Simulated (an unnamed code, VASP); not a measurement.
## ZnSe in VASP and in the unnamed code

```
Zn Se
1.0
     4.01265    0.00000    0.00000
     0.00000    4.01265    0.00000
     0.00000    0.00000    4.95870
Zn Se
2 2
Direct
  0.00000 0.00000 0.00000
  0.50000 0.50000 0.00000
  0.00000 0.50000 0.29543
  0.50000 0.00000 0.70457
```

Alike in both runs: functional PBEsol; dispersion D3(BJ); k mesh 6 × 6 × 4; no spin polarisation.

The unnamed code relaxed the structure, and its values are those at the end. VASP's run is a single point on that final structure, the one shown.

|  | VASP | unnamed code |
| --- | --- | --- |
| version | VASP 6.6.1 | unnamed code |
| potentials or method | VASP PAW PBE potentials, release 64 (Zn, Se), cutoff 520 eV | plane waves, PAW |
| occupations | gaussian, width 0.01 eV | fixed |
| valence electrons in the cell | 36 | 56 |

The unnamed code gave:

* pressure (GPa): 0.0
* rms of the force components (eV/Å): 0.000

Task: Estimate VASP's values.

Result: Pressure (GPa): 0.4; rms of the force components (eV/Å): 0.023.

VASP's potentials were made for PBE, not for PBEsol. VASP's potentials hold 36 valence electrons a cell and the unnamed code's 56, so a difference there can come from the potentials and not from the codes.
